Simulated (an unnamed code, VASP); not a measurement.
# Two plane-wave programs on BeCd4Te

```xyz
12
Lattice="6.0500 0.0000 0.0000 -3.0250 5.2395 0.0000 0.0000 0.0000 8.3000" Properties=species:S:1:pos:R:3 pbc="T T T"
Be    0.0000    3.4930    4.1500
Be    3.0250    1.7465    4.1500
Cd    1.5125    2.6197    2.4070
Cd    1.5125    2.6197    5.8930
Cd    3.0250    0.0000    5.8930
Cd    3.0250    0.0000    2.4070
Cd   -1.5125    2.6197    2.4070
Cd   -1.5125    2.6197    5.8930
Cd    0.0000    3.4930    0.0000
Cd    3.0250    1.7465    0.0000
Te    0.0000    0.0000    4.1500
Te    0.0000    0.0000    0.0000
```

Alike in both runs: task relaxation of cell and atoms; functional PBE; k mesh 3 × 3 × 2; occupations gaussian, width 0.2 eV; no spin polarisation.

|  | VASP | unnamed code |
| --- | --- | --- |
| version | VASP 6.6.1 | unnamed code |
| potentials or method | VASP PAW PBE potentials, release 64 (Be, Cd, Te) | scalar-relativistic, plane waves, PAW |
| plane-wave cutoff (eV) | 600 | 420 |
| valence electrons in the cell | 112 | 196 |

```csv
,VASP,unnamed code,unnamed code less VASP
"gap on the k mesh at the Fermi level, each at its own relaxed structure (eV)",none,none,-
relaxed volume (Å³/atom),23.41,23.32,-0.087
relaxed length of the cell vector where the two differ most in proportion (Å),8.664,8.701,+0.0375
```

A gap of «none» marks a metal or a gap that the smearing closes. VASP's potentials hold 112 valence electrons a cell and the unnamed code's 196, so a difference there can come from the potentials and not from the codes.

The k mesh is coarse, so the values compare programs but aren't converged. Neither program's run includes spin-orbit coupling.

Run times:

- unnamed code: 19 s of wall time on 1 thread of an Intel Xeon 6975P-C (Granite Rapids), started by `dft run input.yaml --threads 1 --pin off --max-ram 2560MiB --backend cpu --events-out ev --progress --plain --runs-dir out`.

Each time is that of a single run on a host shared with other jobs, which can slow it. The unnamed code's time covers its whole relaxation, of 3 steps. The unnamed code was a development build.
